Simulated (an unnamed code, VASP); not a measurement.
B5W3 in VASP and in the unnamed code

Contents of INCAR:

```
PREC = Accurate
ENCUT = 600
EDIFF = 1E-6
ISMEAR = 0
SIGMA = 0.1
LREAL = False
LASPH = True
NELM = 80
ALGO = Normal
ISIF = 3
LWAVE = False
LCHARG = False
GGA = PE
IBRION = 2
NSW = 100
EDIFFG = -0.01
```

File KPOINTS:

```
Automatic mesh
0
Gamma
  10 10 10
```

File POSCAR:

```
B5W3
1.0
   -2.7259946250      2.7259946250      2.7259946250
    2.7259946250     -2.7259946250      2.7259946250
    2.7259946250      2.7259946250     -2.7259946250
B W
5 3
Direct
    0.0000000000      0.0000000000      0.0000000000
    0.0000000000      0.0000000000      0.5000000000
    0.0000000000      0.5000000000      0.0000000000
    0.5000000000      0.0000000000      0.0000000000
    0.5000000000      0.5000000000      0.5000000000
    0.0000000000      0.5000000000      0.5000000000
    0.5000000000      0.5000000000      0.0000000000
    0.5000000000      0.0000000000      0.5000000000
```

Input for the unnamed code:

```yaml
crystal:
  lattice:
    - [-2.725994625, 2.725994625, 2.725994625]
    - [2.725994625, -2.725994625, 2.725994625]
    - [2.725994625, 2.725994625, -2.725994625]
  atoms:
    - { symbol: B, position: [0.0, 0.0, 0.0] }
    - { symbol: B, position: [0.0, 0.0, 0.5] }
    - { symbol: B, position: [0.0, 0.5, 0.0] }
    - { symbol: B, position: [0.5, 0.0, 0.0] }
    - { symbol: B, position: [0.5, 0.5, 0.5] }
    - { symbol: W, position: [0.0, 0.5, 0.5] }
    - { symbol: W, position: [0.5, 0.5, 0.0] }
    - { symbol: W, position: [0.5, 0.0, 0.5] }
basis:
  ecutwfc: 420
kpoints:
  mp_grid: { grid: [10, 10, 10] }
hamiltonian:
  xc: pbe
scf:
  occupations: { method: gaussian, width: 0.1 }
output:
  forces: true
  stress: true
  eigenvalues: true
relax:
  adjacent_minimum: "off"
  f_tol: 0.01
  max_steps: 80
  cell: { stress_tol: 0.05 }
```

Change from the starting cell: species swapped into the Fe5Co3 type (Im-3m, No. 229).

Alike in both runs: task relaxation of cell and atoms; functional PBE; k mesh 10 × 10 × 10; occupations gaussian, width 0.1 eV; no spin polarisation.

```csv
,VASP,unnamed code
version,VASP 6.6.1,unnamed code
potentials or method,"VASP PAW PBE potentials, release 64 (B, W_sv)","scalar-relativistic, plane waves, PAW"
plane-wave cutoff (eV),600,420
valence electrons in the cell,57,57
```

```tsv
	VASP	unnamed code	unnamed code less VASP
gap on the k mesh at the Fermi level, each at its own relaxed structure (eV)	none	none	-
relaxed volume (Å³/atom)	10.14	10.12	-0.021
relaxed length of the cell vector where the two differ most in proportion (Å)	4.723	4.719	-0.0032
```

A gap of «none» marks a metal or a gap that the smearing closes.

Neither program's run includes spin-orbit coupling.

How long it took:

- unnamed code: 25 s of wall time on 1 thread of an Intel Xeon 6975P-C (Granite Rapids), started by `dft run input.yaml --threads 1 --pin off --max-ram 2048MiB --backend cpu --events-out ev --progress --plain --runs-dir out`.

Each time is that of a single run on a host shared with other jobs, which can slow it. The unnamed code's time covers its whole relaxation, of 4 steps. The unnamed code was a development build.
